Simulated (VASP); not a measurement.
# Hf2HS4 in VASP: single point with PBE+D3(BJ)

Aim: the single point of Hf2HS4 with PBE+D3(BJ).

All numbers are computed with VASP 6.6.1; they aren't measurements. Logs are shortened: lines on timing, memory, paths and dates and some standing lists are left out, and cuts for length are marked.

## Step 1: The cell of the first run

The cell holds a slab with vacuum, 14 atoms: a = 7.237 Å, b = 7.237 Å, c = 20.911 Å, α = 90.00°, β = 90.00°, γ = 120.00°.

## Step 2: Single point, PBE+D3(BJ)

Input file INCAR:

```
SYSTEM = Hf2HS4
ALGO = Normal
DIPOL = 0.5 0.5 0.276
EDIFF = 1E-6
ENCUT = 400
GGA = PE
GGA_COMPAT = .False.
IDIPOL = 3
ISIF = 2
ISMEAR = 0
IVDW = 12
LASPH = .True.
LCHARG = .True.
LDIPOL = .True.
LELF = .True.
LREAL = .False.
LVACPOTAV = .True.
LVHAR = .True.
LWAVE = .False.
NBANDS = 58
NELM = 120
NELMDL = -8
PREC = Accurate
SIGMA = 0.05
```

Input file KPOINTS:

```
k-points
0
Gamma
  6 6 1
  0 0 0
```

Input file POSCAR:

```
Hf2HS4
1.0
    7.2368797688      0.0000000001      0.0000000000
   -3.6184398845      6.2673217239      0.0000000000
    0.0000000000      0.0000000000     20.9110914861
Hf S H
4 8 2
Direct
    0.0000000000      0.0000000000      0.2608924430
    0.0000000000      0.5000000000      0.2608924430
    0.5000000000      0.0000000000      0.2608924430
    0.5000000000      0.5000000000      0.2608924430
    0.1666666667      0.3333333333      0.3304988403
    0.1666666667      0.8333333333      0.3304988403
    0.6666666667      0.3333333333      0.3304988403
    0.6666666667      0.8333333333      0.3304988403
    0.3333333333      0.1666666667      0.1912860456
    0.3333333333      0.6666666667      0.1912860456
    0.8333333333      0.1666666667      0.1912860456
    0.8333333333      0.6666666667      0.1912860456
    0.7884244761      0.6666666667      0.3673214041
    0.8782421905      0.6666666667      0.3673214041
```

Potentials or basis: VASP PAW PBE potentials, release 64 (Hf_pv, S, H).

Run with:

```bash
> cat potpaw_PBE.64/Hf_pv/POTCAR potpaw_PBE.64/S/POTCAR potpaw_PBE.64/H/POTCAR > POTCAR
> mpirun -np 1 vasp_std > vasp.out
```

OUTCAR:

```text
SYSTEM = Hf2HS4
   EDIFF = 1E-6
   ENCUT = 400
   GGA = PE
   ISIF = 2
   ISMEAR = 0
   IVDW = 12
   LASPH = .True.
   LREAL = .False.
   NELM = 120
   NELMDL = -8
   PREC = Accurate
 IVDW          = 12

 ion  position               nearest neighbor table
   1  0.000  0.000  0.261-   8 2.55   5 2.55   6 2.55   9 2.55  12 2.55  11 2.55   3 3.62   3 3.62
                             4 3.62   4 3.62   2 3.62   2 3.62
   2  0.000  0.500  0.261-   7 2.55   6 2.55   5 2.55  10 2.55  11 2.55  12 2.55   4 3.62   4 3.62
                             3 3.62   3 3.62   1 3.62   1 3.62
   3  0.500  0.000  0.261-   6 2.55   7 2.55   8 2.55  11 2.55  10 2.55   9 2.55   1 3.62   1 3.62
                             2 3.62   2 3.62   4 3.62   4 3.62
   4  0.500  0.500  0.261-   5 2.55   8 2.55   7 2.55  12 2.55   9 2.55  10 2.55   2 3.62   2 3.62
                             1 3.62   1 3.62   3 3.62   3 3.62
   5  0.167  0.333  0.330-   4 2.55   1 2.55   2 2.55
   6  0.167  0.833  0.330-   3 2.55   2 2.55   1 2.55
   7  0.667  0.333  0.330-   2 2.55   3 2.55   4 2.55
   8  0.667  0.833  0.330-   1 2.55   4 2.55   3 2.55
   9  0.333  0.167  0.191-   1 2.55   4 2.55   3 2.55
  10  0.333  0.667  0.191-   2 2.55   3 2.55   4 2.55
  11  0.833  0.167  0.191-   3 2.55   2 2.55   1 2.55
  12  0.833  0.667  0.191-   4 2.55   1 2.55   2 2.55
  13  0.788  0.667  0.367-  14 0.65
  14  0.878  0.667  0.367-  13 0.65

  LATTYP: Found a hexagonal cell.
 ALAT       =     7.2368797688
 C/A-ratio  =     2.8895176035

  Lattice vectors:

 A1 = (   7.2368797688,   0.0000000001,   0.0000000000)
 A2 = (  -3.6184398845,   6.2673217239,   0.0000000000)
 A3 = (   0.0000000000,   0.0000000000,  20.9110914861)

Analysis of symmetry for initial positions (statically):
=====================================================================
 Subroutine PRICEL returns:
 Original cell was already a primitive cell.

 Routine SETGRP: Setting up the symmetry group for a
 hexagonal supercell.

 Subroutine GETGRP returns: Found  2 space group operations
 (whereof  2 operations were pure point group operations)
 out of a pool of 24 trial point group operations.

The static configuration has the point symmetry C_1h.

Analysis of symmetry for dynamics (positions and initial velocities):
=====================================================================
 Subroutine PRICEL returns:
 Original cell was already a primitive cell.

 Routine SETGRP: Setting up the symmetry group for a
 hexagonal supercell.

 Subroutine GETGRP returns: Found  2 space group operations
 (whereof  2 operations were pure point group operations)
 out of a pool of 24 trial point group operations.

The dynamic configuration has the point symmetry C_1h.

 Subroutine INISYM returns: Found  2 space group operations
 (whereof  2 operations are pure point group operations),
 and found     1 'primitive' translations

----------------------------------------------------------------------------------------

                                     Primitive cell

  volume of cell :     948.4404

  direct lattice vectors                    reciprocal lattice vectors
     7.236879769  0.000000000  0.000000000     0.138181099  0.079778895  0.000000000
    -3.618439884  6.267321724  0.000000000    -0.000000000  0.159557789  0.000000000
     0.000000000  0.000000000 20.911091486     0.000000000  0.000000000  0.047821511

  length of vectors
     7.236879769  7.236879769 20.911091486     0.159557789  0.159557789  0.047821511

  position of ions in fractional coordinates (direct lattice)
     0.000000000  0.000000000  0.260892443
     0.000000000  0.500000000  0.260892443
     0.500000000  1.000000000  0.260892443
     0.500000000  0.500000000  0.260892443
     0.166666667  0.333333333  0.330498840
     0.166666667  0.833333333  0.330498840
     0.666666667  0.333333333  0.330498840
     0.666666667  0.833333333  0.330498840
     0.333333333  0.166666667  0.191286046
     0.333333333  0.666666667  0.191286046
     0.833333333  0.166666667  0.191286046
     0.833333333  0.666666667  0.191286046
     0.788424476  0.666666667  0.367321404
     0.878242191  0.666666667  0.367321404

  ion indices of the primitive-cell ions
[... 36 lines left out ...]

 Subroutine IBZKPT returns following result:
 ===========================================

 Found     13 irreducible k-points:

 Following reciprocal coordinates:
            Coordinates               Weight
  0.000000  0.000000  0.000000      1.000000
  0.166667 -0.000000  0.000000      4.000000
 -0.000000  0.166667  0.000000      2.000000
  0.333333  0.000000  0.000000      4.000000
  0.000000  0.333333  0.000000      2.000000
  0.500000 -0.000000  0.000000      2.000000
  0.000000  0.500000  0.000000      1.000000
  0.166667  0.166667  0.000000      4.000000
 -0.333333  0.166667  0.000000      2.000000
  0.333333  0.166667  0.000000      4.000000
 -0.166667  0.500000  0.000000      4.000000
  0.500000  0.333333  0.000000      4.000000
  0.333333  0.333333  0.000000      2.000000
   k-points           NKPTS =     13   k-points in BZ     NKDIM =     13   number of bands    NBANDS=     58
   number of dos      NEDOS =    301   number of ions     NIONS =     14
   total plane-waves  NPLWV = 322560
   dimension x,y,z NGX =    48 NGY =   48 NGZ =  140
   dimension x,y,z NGXF=    96 NGYF=   96 NGZF=  280
   ions per type =               4   8   2
   NGX,Y,Z   is equivalent  to a cutoff of  11.03, 11.03, 11.13 a.u.
   NGXF,Y,Z  is equivalent  to a cutoff of  22.05, 22.05, 22.26 a.u.
 SYSTEM =  Hf2HS4
   PREC   = accura    normal or accurate (medium, high low for compatibility)
   ISTART =      0    job   : 0-new  1-cont  2-samecut
   ICHARG =      2    charge: 1-file 2-atom 10-const
   ISPIN  =      1    spin polarized calculation?
   LNONCOLLINEAR =      F non collinear calculations
   LSORBIT =      F    spin-orbit coupling
   LASPH  =      T    aspherical Exc in radial PAW
   ENCUT  =  400.0 eV  29.40 Ry    5.42 a.u.  11.80 11.80 34.10*2*pi/ulx,y,z
   NELM   =    120;   NELMIN=  2; NELMDL= -8     # of ELM steps
   EDIFF  = 0.1E-05   stopping-criterion for ELM
   LREAL  =      F    real-space projection
   EDIFFG = 0.1E-04   stopping-criterion for IOM
   NSW    =      0    number of steps for IOM
   IBRION =     -1    ionic relax: 0-MD 1-quasi-New 2-CG
   NFREE  =      0    steps in history (QN), initial steepest desc. (CG)
   ISIF   =      2    stress and relaxation
   ISYM   =      2    0-nonsym 1-usesym 2-fastsym
   POTIM  = 0.5000    time-step for ionic-motion
   TEBEG  =    0.0;   TEEND  =   0.0 temperature during run
   PSTRESS=    0.0 pullay stress
   NELECT =      90.0000    total number of electrons
   NUPDOWN=      -1.0000    fix difference up-down
   EMIN   =  10.00;   EMAX   =-10.00  energy-range for DOS
   EFERMI =   0.00;   METHOD = LEGACY
   ISMEAR =     0;   SIGMA  =   0.05  broadening in eV -4-tet -1-fermi 0-gaus
   EFERMI_NEDOS =   21; number of points for ismear=-14 and -15
   IALGO  =     38    algorithm
   IMIX   =      4    mixing-type and parameters
     AMIX     =   0.40;   BMIX     =  1.00
     AMIX_MAG =   1.60;   BMIX_MAG =  1.00
  volume/ion in A,a.u.               =      67.75       457.17
  Fermi-wavevector in a.u.,A,eV,Ry     =   0.746711  1.411078  7.586292  0.557577
  Thomas-Fermi vector in A             =   1.842596
   LORBIT       =      0    0 simple, 1 ext, 2 COOP (PROOUT), +10 PAW based schemes
   GGA     = PE    functional components
   LHFCALC =     F    Hartree Fock is set to
   AEXX    =    0.0000 exact exchange contribution
   IVDW    =    12    specifies the selected vdW correction
   LEPSILON=     F    determine dielectric tensor
   LRPA    =     F    only Hartree local field effects (RPA)
 non-spin polarized calculation
 Gauss-broadening in eV      SIGMA  =   0.05
  energy-cutoff  :      400.00
  volume of cell :      948.44
 maximum number of plane-waves:     17261
   NGX = 23   NGY = 23   NGZ = 69

 dipolmoment           0.000000      0.000000      0.014697 electrons x Angstroem

 number of electron      89.9999989 magnetization

 dipolmoment           0.000000      0.000000     -0.025688 electrons x Angstroem

 Free energy of the ion-electron system (eV)
  ---------------------------------------------------
  ext. energy  EPLUGINS =         0.00000000
  ---------------------------------------------------
  free energy    TOTEN  =       -96.57468530 eV

  energy without entropy =      -96.57468530  energy(sigma->0) =      -96.57468530

 E-fermi :  -3.3163     XC(G=0):  -3.2205

 val. band max:       -3.6383563269   @ k =   0.0000   0.0000   0.0000
 cond. band min:      -2.3961918689   @ k =   0.0000   0.0000   0.0000
 fundamental gap:      1.2421644580
 Fermi energy:        -3.3163277050

 k-point     1 :       0.0000    0.0000    0.0000
  band No.  band energies     occupation
      1     -34.3071      2.00000
      2     -34.2875      2.00000
      3     -34.2858      2.00000
      4     -34.2120      2.00000
      5     -34.1811      2.00000
      6     -34.1776      2.00000
[... 769 lines left out ...]
     56       0.5567      0.00000
     57       0.5651      0.00000
 [bands above 57 left out]

------------------------ aborting loop because EDIFF is reached ----------------------------------------

 Edisp (eV)   -2.90860

 E8    (eV) :    -1.3115

  FORCE on cell =-STRESS in cart. coord.  units (eV):
  Direction    XX          YY          ZZ          XY          YZ          ZX
  --------------------------------------------------------------------------------------
  -------------------------------------------------------------------------------------
  Total       5.33421     2.50079     2.25623     0.00000    -0.02846     0.00000
  in kB       9.01096     4.22452     3.81139     0.00000    -0.04808     0.00000
  external pressure =        5.68 kB  Pullay stress =        0.00 kB

 VOLUME and BASIS-vectors are now :
 -----------------------------------------------------------------------------
  energy-cutoff  :      400.00
  volume of cell :      948.44
      direct lattice vectors                 reciprocal lattice vectors
     7.236879769  0.000000000  0.000000000     0.138181099  0.079778895  0.000000000
    -3.618439884  6.267321724  0.000000000    -0.000000000  0.159557789  0.000000000
     0.000000000  0.000000000 20.911091486     0.000000000  0.000000000  0.047821511

 POSITION                                       TOTAL-FORCE (eV/Angst)
 -----------------------------------------------------------------------------------
      0.00000      0.00000      5.45555        -0.000000      0.245575     -0.314832
     -1.80922      3.13366      5.45555         0.175222     -0.160256     -0.319646
      3.61844      0.00000      5.45555        -0.000000      0.058467     -0.210199
      1.80922      3.13366      5.45555        -0.175222     -0.160256     -0.319646
      0.00000      2.08911      6.91109        -0.000000      0.001545     -0.031950
     -1.80922      5.22277      6.91109         0.696080      0.462393     -0.537018
      3.61844      2.08911      6.91109         0.000000     -0.798705     -0.545804
      1.80922      5.22277      6.91109        -0.696080      0.462393     -0.537018
      1.80922      1.04455      4.00000         0.000480     -0.003585      0.090593
     -0.00000      4.17821      4.00000         0.000000     -0.007996      0.086046
      5.42766      1.04455      4.00000        -0.000480     -0.003585      0.090593
      3.61844      4.17821      4.00000        -0.000000      0.006328      0.098863
      3.29344      4.17821      7.68109        -4.492111     -0.051158      1.225008
      3.94344      4.17821      7.68109         4.492111     -0.051158      1.225008
 -----------------------------------------------------------------------------------
    total drift:                                0.000000      0.000007      0.000835

  FREE ENERGIE OF THE ION-ELECTRON SYSTEM (eV)
  ---------------------------------------------------
  free  energy   TOTEN  =       -99.4832848521 eV

  energy  without entropy=      -99.4832848521  energy(sigma->0) =      -99.48328485

 vacuum level on the upper side and lower side of the slab         2.667         2.769
```

Run time: 24 min. Hardware: 1 thread of Intel Xeon 8259CL, shared host; peak memory 0.87 GiB.

What came out:

```yaml
Free_energy: -99.4833 eV
Largest_force: 4.656 eV/Å
Band_gap_on_the_k_mesh: 1.24 eV
Dispersion_energy_per_atom: -0.208 eV
```

Forces on the atoms (eV/Å):
```
Hf   0.000  0.246 -0.315
Hf   0.175 -0.160 -0.320
Hf   0.000  0.058 -0.210
Hf  -0.175 -0.160 -0.320
S    0.000  0.002 -0.032
S    0.696  0.462 -0.537
S    0.000 -0.799 -0.546
S   -0.696  0.462 -0.537
S    0.000 -0.004  0.091
S    0.000 -0.008  0.086
S    0.000 -0.004  0.091
S    0.000  0.006  0.099
H   -4.492 -0.051  1.225
H    4.492 -0.051  1.225
```

Levels at points of the mesh, in eV from the valence-band top:
```
           k point  band 42  band 43  band 44  band 45  band 46  band 47  band 48  band 49
(0.00, 0.00, 0.00)    -1.01    -0.15    -0.01     0.00     1.24     1.25     1.26     2.12
(0.50, 0.00, 0.00)    -0.90    -0.86    -0.57    -0.38     1.66     1.69     2.68     2.70
(0.00, 0.50, 0.00)    -0.93    -0.85    -0.56    -0.32     1.66     1.70     2.67     2.71
```

Caveat: spin-orbit coupling is left out, which moves the levels of the heavy elements.
